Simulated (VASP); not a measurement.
# PbF2 (Pnma) in VASP: single point with PBEsol

Aim: the single point of PbF2 with PBEsol.

All numbers are computed with VASP 6.6.1; they aren't measurements. Logs are shortened: lines on timing, memory, paths and dates and some standing lists are left out, and cuts for length are marked.

### 1 The cell of the first run

Symmetry: Pnma, No. 62, orthorhombic system. Conventional cell: a = 6.136 Å, b = 3.762 Å, c = 7.476 Å, α = 90.00°, β = 90.00°, γ = 90.00°. Within 3.2 Å of Pb (site symmetry m) lie 9 F at 2.41 to 2.81 Å. F (site symmetry m) has 4 Pb at 2.41 to 2.49 Å and 8 F at 2.72 to 3.00 Å within 3.2 Å. F (site symmetry m) has 5 Pb at 2.48 to 2.81 Å and 10 F at 2.83 to 3.30 Å within 3.3 Å.

### 2 Single point, PBEsol

Input file INCAR:

```
SYSTEM = PbF2
PREC     = Accurate       ! precision mode
ENCUT    = 600            ! plane-wave cutoff, eV
EDIFF    = 1E-6           ! SCF threshold, eV
ISMEAR   = 0              ! smearing method
SIGMA    = 0.01           ! smearing width, eV
LREAL    = .False.        ! projectors in reciprocal space
LASPH    = .True.         ! aspherical terms in the spheres
NELM     = 120            ! most SCF steps
ALGO     = Normal         ! electronic algorithm
ISIF     = 2              ! what is computed and relaxed
LWAVE    = .False.        ! write WAVECAR
LCHARG   = .True.         ! write CHGCAR
GGA      = PS             ! functional
LELF     = .True.         ! ELF
LVHAR    = .True.       
NBANDS   = 68             ! bands
GGA_COMPAT= .False.
```

Input file KPOINTS:

```
Automatic mesh
0
Gamma
  5 8 4
  0 0 0
```

Input file POSCAR:

```
PbF2
1.0
    6.1359183798      0.0000000000      0.0000000000
    0.0000000000      3.7623253896      0.0000000000
    0.0000000000      0.0000000000      7.4755760853
Pb F
4 8
Direct
    0.2549535513      0.2500000000      0.1160004126
    0.7450464487      0.7500000000      0.8839995874
    0.2450464487      0.7500000000      0.6160004126
    0.7549535513      0.2500000000      0.3839995874
    0.8582014407      0.2500000000      0.0617542257
    0.1417985593      0.7500000000      0.9382457743
    0.6417985593      0.7500000000      0.5617542257
    0.3582014407      0.2500000000      0.4382457743
    0.4612564676      0.2500000000      0.8305687867
    0.5387435324      0.7500000000      0.1694312133
    0.0387435324      0.7500000000      0.3305687867
    0.9612564676      0.2500000000      0.6694312133
```

Potentials or basis: VASP PAW PBE potentials, release 64 (Pb_d, F).

Command:

```sh
> cat potpaw_PBE.64/Pb_d/POTCAR potpaw_PBE.64/F/POTCAR > POTCAR
> mpirun -np 1 vasp_std > vasp.out
```

OUTCAR:

```text
SYSTEM = PbF2
   PREC = Accurate
   ENCUT = 600
   EDIFF = 1E-6
   ISMEAR = 0
   LREAL = .False.
   LASPH = .True.
   NELM = 120
   ISIF = 2
   GGA = PS

 ion  position               nearest neighbor table
   1  0.255  0.250  0.116-   6 2.41   6 2.41   5 2.47   9 2.48   8 2.49  10 2.59  10 2.59  11 2.81
                            11 2.81   4 3.66   4 3.66   2 3.95   2 3.95   2 4.04   2 4.04
   2  0.745  0.750  0.884-   5 2.41   5 2.41   6 2.47  10 2.48   7 2.49   9 2.59   9 2.59  12 2.81
                            12 2.81   3 3.66   3 3.66   1 3.95   1 3.95   1 4.04   1 4.04
   3  0.245  0.750  0.616-   8 2.41   8 2.41   7 2.47  11 2.48   6 2.49  12 2.59  12 2.59   9 2.81
                             9 2.81   2 3.66   2 3.66   4 3.95   4 3.95   4 4.04   4 4.04
   4  0.755  0.250  0.384-   7 2.41   7 2.41   8 2.47  12 2.48   5 2.49  11 2.59  11 2.59  10 2.81
                            10 2.81   1 3.66   1 3.66   3 3.95   3 3.95   3 4.04   3 4.04
   5  0.858  0.250  0.062-   2 2.41   2 2.41   1 2.47   4 2.49
   6  0.142  0.750  0.938-   1 2.41   1 2.41   2 2.47   3 2.49
   7  0.642  0.750  0.562-   4 2.41   4 2.41   3 2.47   2 2.49
   8  0.358  0.250  0.438-   3 2.41   3 2.41   4 2.47   1 2.49
   9  0.461  0.250  0.831-   1 2.48   2 2.59   2 2.59   3 2.81   3 2.81
  10  0.539  0.750  0.169-   2 2.48   1 2.59   1 2.59   4 2.81   4 2.81
  11  0.039  0.750  0.331-   3 2.48   4 2.59   4 2.59   1 2.81   1 2.81
  12  0.961  0.250  0.669-   4 2.48   3 2.59   3 2.59   2 2.81   2 2.81

  LATTYP: Found a simple orthorhombic cell.
 ALAT       =     3.7623253896
 B/A-ratio  =     1.6308845579
 C/A-ratio  =     1.9869562867

  Lattice vectors:

 A1 = (   0.0000000000,  -3.7623253896,   0.0000000000)
 A2 = (   6.1359183798,   0.0000000000,   0.0000000000)
 A3 = (   0.0000000000,   0.0000000000,   7.4755760853)

Analysis of symmetry for initial positions (statically):
=====================================================================
 Subroutine PRICEL returns:
 Original cell was already a primitive cell.

 Routine SETGRP: Setting up the symmetry group for a
 simple orthorhombic supercell.

 Subroutine GETGRP returns: Found  8 space group operations
 (whereof  2 operations were pure point group operations)
 out of a pool of  8 trial point group operations.

The static configuration has the point symmetry S_2 .
 The point group associated with its full space group is D_2h.

Analysis of symmetry for dynamics (positions and initial velocities):
=====================================================================
 Subroutine PRICEL returns:
 Original cell was already a primitive cell.

 Routine SETGRP: Setting up the symmetry group for a
 simple orthorhombic supercell.

 Subroutine GETGRP returns: Found  8 space group operations
 (whereof  2 operations were pure point group operations)
 out of a pool of  8 trial point group operations.

The dynamic configuration has the point symmetry S_2 .
 The point group associated with its full space group is D_2h.

 Subroutine INISYM returns: Found  8 space group operations
 (whereof  2 operations are pure point group operations),
 and found     1 'primitive' translations

----------------------------------------------------------------------------------------

                                     Primitive cell

  volume of cell :     172.5761

  direct lattice vectors                    reciprocal lattice vectors
     6.135918380  0.000000000  0.000000000     0.162974788  0.000000000  0.000000000
     0.000000000  3.762325390  0.000000000     0.000000000  0.265793066  0.000000000
     0.000000000  0.000000000  7.475576085     0.000000000  0.000000000  0.133768955

  length of vectors
     6.135918380  3.762325390  7.475576085     0.162974788  0.265793066  0.133768955

  position of ions in fractional coordinates (direct lattice)
     0.254953551  0.250000000  0.116000413
     0.745046449  0.750000000  0.883999587
     0.245046449  0.750000000  0.616000413
     0.754953551  0.250000000  0.383999587
     0.858201441  0.250000000  0.061754226
     0.141798559  0.750000000  0.938245774
     0.641798559  0.750000000  0.561754226
     0.358201441  0.250000000  0.438245774
     0.461256468  0.250000000  0.830568787
     0.538743532  0.750000000  0.169431213
[... 27 lines left out ...]

  Cartesian coordinates                     Fractional coordinates (reciprocal lattice)
     0.032594958  0.000000000  0.000000000     0.200000000  0.000000000  0.000000000
     0.000000000  0.033224133  0.000000000     0.000000000  0.125000000  0.000000000
     0.000000000  0.000000000  0.033442239     0.000000000  0.000000000  0.250000000

  Length of vectors
     0.032594958  0.033224133  0.033442239

  Shift w.r.t. Gamma in fractional coordinates (k-lattice)
     0.000000000  0.000000000  0.000000000

 Subroutine IBZKPT returns following result:
 ===========================================

 Found     45 irreducible k-points:

 Following reciprocal coordinates:
            Coordinates               Weight
  0.000000  0.000000  0.000000      1.000000
  0.200000  0.000000  0.000000      2.000000
  0.400000  0.000000  0.000000      2.000000
  0.000000  0.125000  0.000000      2.000000
  0.200000  0.125000  0.000000      4.000000
  0.400000  0.125000  0.000000      4.000000
[... 16 lines left out ...]
  0.200000  0.250000  0.250000      8.000000
  0.400000  0.250000  0.250000      8.000000
 [... further k-points ...]
   k-points           NKPTS =     45   k-points in BZ     NKDIM =     45   number of bands    NBANDS=     68
   number of dos      NEDOS =    301   number of ions     NIONS =     12
   total plane-waves  NPLWV =  90000
   dimension x,y,z NGX =    50 NGY =   30 NGZ =   60
   dimension x,y,z NGXF=   100 NGYF=   60 NGZF=  120
   ions per type =               4   8
   NGX,Y,Z   is equivalent  to a cutoff of  13.55, 13.26, 13.34 a.u.
   NGXF,Y,Z  is equivalent  to a cutoff of  27.09, 26.51, 26.69 a.u.
 SYSTEM =  PbF2
   PREC   = accura    normal or accurate (medium, high low for compatibility)
   ISTART =      0    job   : 0-new  1-cont  2-samecut
   ICHARG =      2    charge: 1-file 2-atom 10-const
   ISPIN  =      1    spin polarized calculation?
   LNONCOLLINEAR =      F non collinear calculations
   LSORBIT =      F    spin-orbit coupling
   LASPH  =      T    aspherical Exc in radial PAW
   ENCUT  =  600.0 eV  44.10 Ry    6.64 a.u.  12.25  7.51 14.93*2*pi/ulx,y,z
   NELM   =    120;   NELMIN=  2; NELMDL= -5     # of ELM steps
   EDIFF  = 0.1E-05   stopping-criterion for ELM
   LREAL  =      F    real-space projection
   EDIFFG = 0.1E-04   stopping-criterion for IOM
   NSW    =      0    number of steps for IOM
   IBRION =     -1    ionic relax: 0-MD 1-quasi-New 2-CG
   NFREE  =      0    steps in history (QN), initial steepest desc. (CG)
   ISIF   =      2    stress and relaxation
   ISYM   =      2    0-nonsym 1-usesym 2-fastsym
   POTIM  = 0.5000    time-step for ionic-motion
   TEBEG  =    0.0;   TEEND  =   0.0 temperature during run
   PSTRESS=    0.0 pullay stress
   NELECT =     112.0000    total number of electrons
   NUPDOWN=      -1.0000    fix difference up-down
   EMIN   =  10.00;   EMAX   =-10.00  energy-range for DOS
   EFERMI =   0.00;   METHOD = LEGACY
   ISMEAR =     0;   SIGMA  =   0.01  broadening in eV -4-tet -1-fermi 0-gaus
   EFERMI_NEDOS =   21; number of points for ismear=-14 and -15
   IALGO  =     38    algorithm
   IMIX   =      4    mixing-type and parameters
     AMIX     =   0.40;   BMIX     =  1.00
     AMIX_MAG =   1.60;   BMIX_MAG =  1.00
  volume/ion in A,a.u.               =      14.38        97.05
  Fermi-wavevector in a.u.,A,eV,Ry     =   1.417383  2.678466 27.333769  2.008975
  Thomas-Fermi vector in A             =   2.538619
   LORBIT       =      0    0 simple, 1 ext, 2 COOP (PROOUT), +10 PAW based schemes
   GGA     = PS    functional components
   LHFCALC =     F    Hartree Fock is set to
   AEXX    =    0.0000 exact exchange contribution
   IVDW    =     0    specifies the selected vdW correction
   LEPSILON=     F    determine dielectric tensor
   LRPA    =     F    only Hartree local field effects (RPA)
 non-spin polarized calculation
 Gauss-broadening in eV      SIGMA  =   0.01
  energy-cutoff  :      600.00
  volume of cell :      172.58
 maximum number of plane-waves:      5815
 NGX is ok and might be reduce to    50

 number of electron     111.9999999 magnetization

 Free energy of the ion-electron system (eV)
  ---------------------------------------------------
  ext. energy  EPLUGINS =         0.00000000
  ---------------------------------------------------
  free energy    TOTEN  =       -59.29343232 eV

  energy without entropy =      -59.29343232  energy(sigma->0) =      -59.29343232

 E-fermi :   4.0052     XC(G=0): -10.8821

 val. band max:        3.9032281550   @ k =   0.0000   0.3750   0.0000
 cond. band min:       7.8073664799   @ k =   0.0000   0.0000   0.0000
 fundamental gap:      3.9041383249
 Fermi energy:         4.0051892440

 k-point     1 :       0.0000    0.0000    0.0000
  band No.  band energies     occupation
      1     -18.2022      2.00000
      2     -18.0167      2.00000
      3     -17.7054      2.00000
      4     -17.6922      2.00000
      5     -17.2617      2.00000
      6     -17.2321      2.00000
[... 1693 lines left out ...]
     67      11.9282      0.00000
     68      12.1221      0.00000

 [... further k-points ...]

------------------------ aborting loop because EDIFF is reached ----------------------------------------

  FORCE on cell =-STRESS in cart. coord.  units (eV):
  Direction    XX          YY          ZZ          XY          YZ          ZX
  --------------------------------------------------------------------------------------
  -------------------------------------------------------------------------------------
  Total        6.7845493      6.8031671      6.7861721     -0.0000000      0.0000000      0.0000000
  in kB       62.9870098     63.1598552     63.0020755     -0.0000000      0.0000000      0.0000000
  external PRESSURE =      63.0496468 kB  Pullay stress =       0.0000000 kB

 VOLUME and BASIS-vectors are now :
 -----------------------------------------------------------------------------
  energy-cutoff  :      600.00
  volume of cell :      172.58
      direct lattice vectors                 reciprocal lattice vectors
     6.135918380  0.000000000  0.000000000     0.162974788  0.000000000  0.000000000
     0.000000000  3.762325390  0.000000000     0.000000000  0.265793066  0.000000000
     0.000000000  0.000000000  7.475576085     0.000000000  0.000000000  0.133768955

 POSITION                                       TOTAL-FORCE (eV/Angst)
 -----------------------------------------------------------------------------------
      1.56437      0.94058      0.86717         0.001721      0.000000      0.013552
      4.57154      2.82174      6.60841        -0.001721     -0.000000     -0.013552
      1.50359      2.82174      4.60496        -0.001721      0.000000      0.013552
      4.63233      0.94058      2.87062         0.001721      0.000000     -0.013552
      5.26585      0.94058      0.46165         0.000225     -0.000000      0.007136
      0.87006      2.82174      7.01393        -0.000225      0.000000     -0.007136
      3.93802      2.82174      4.19944        -0.000225     -0.000000      0.007136
      2.19789      0.94058      3.27614         0.000225     -0.000000     -0.007136
      2.83023      0.94058      6.20898         0.001609      0.000000     -0.004752
      3.30569      2.82174      1.26660        -0.001609     -0.000000      0.004752
      0.23773      2.82174      2.47119        -0.001609     -0.000000     -0.004752
      5.89819      0.94058      5.00438         0.001609      0.000000      0.004752
 -----------------------------------------------------------------------------------
    total drift:                               -0.000000      0.000000     -0.000000

  FREE ENERGIE OF THE ION-ELECTRON SYSTEM (eV)
  ---------------------------------------------------
  free  energy   TOTEN  =       -59.2934323244 eV

  energy  without entropy=      -59.2934323244  energy(sigma->0) =      -59.29343232
```

Wall time 18 min (1 thread of Intel Xeon 8259CL, shared host); peak memory 0.59 GiB.

What came out:

| Property | Result |
| --- | --- |
| Free energy | -59.2934 eV |
| Pressure | 6.3 GPa |
| Largest force | 0.014 eV/Å |
| Band gap on the k mesh | 3.90 eV (least direct gap 4.19 eV) |

Forces on the atoms (eV/Å):
```
Pb   0.002  0.000  0.014
Pb  -0.002  0.000 -0.014
Pb  -0.002  0.000  0.014
Pb   0.002  0.000 -0.014
F    0.000  0.000  0.007
F    0.000  0.000 -0.007
F    0.000  0.000  0.007
F    0.000  0.000 -0.007
F    0.002  0.000 -0.005
F   -0.002  0.000  0.005
F   -0.002  0.000 -0.005
F    0.002  0.000  0.005
```

Caveat: the cell stands under pressure; the PAW data sets were made with another functional, which shifts forces and pressure a little; spin-orbit coupling is left out, which moves the levels of the heavy elements.
